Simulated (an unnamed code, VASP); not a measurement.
## Rh: VASP beside the unnamed code

```
Rh
1.0
     2.65788    0.00000    0.00000
    -1.32894    2.30179    0.00000
     0.00000    0.00000    8.67104
Rh
4
Cartesian
  0.0000 0.0000 8.6710
  0.0000 0.0000 4.3355
  0.0000 1.5345 2.1678
  1.3289 0.7673 6.5033
```

Alike in both runs: functional LDA; k mesh 13 × 13 × 4; occupations fermi-dirac, width 0.1 eV; no spin polarisation.

The unnamed code relaxed the structure, and its values are those at the end. VASP's run is a single point on that final structure, the one shown.

|  | VASP | unnamed code |
| --- | --- | --- |
| version | VASP 6.6.1 | unnamed code |
| potentials or method | VASP PAW LDA potentials, release 64 (Rh_pv), cutoff 520 eV | plane waves (420 eV) with PAW, scalar-relativistic |
| valence electrons in the cell | 60 | 68 |

The unnamed code gave:

```
pressure (GPa) : 0.0
```

Problem. Which values does VASP return?

Solution. Pressure (GPa): 0.9.

LDA's correlation is that of Perdew and Zunger in VASP and of Perdew and Wang (1992) in the unnamed code. VASP's potentials hold 60 valence electrons a cell and the unnamed code's 68, so a difference there can come from the potentials and not from the codes.

Time and hardware:

|  | VASP | unnamed code |
| --- | --- | --- |
| wall time | not given | 13 s |
| run on | 1 core | 2 threads |
| processor | AMD EPYC 9R45 (Zen 5) | Arm Neoverse V2 |
| launch command | `mpirun -np 1 vasp_std > vasp.out` | `dft run input.yaml --threads 2 --pin off --max-ram 5120MiB --backend cpu --events-out ev --progress --plain --runs-dir out` |

Each run was timed once on a shared host, so it is rough. The unnamed code's time covers its whole relaxation, of 6 steps. The unnamed code was a development build. These times show the scale of the cost.
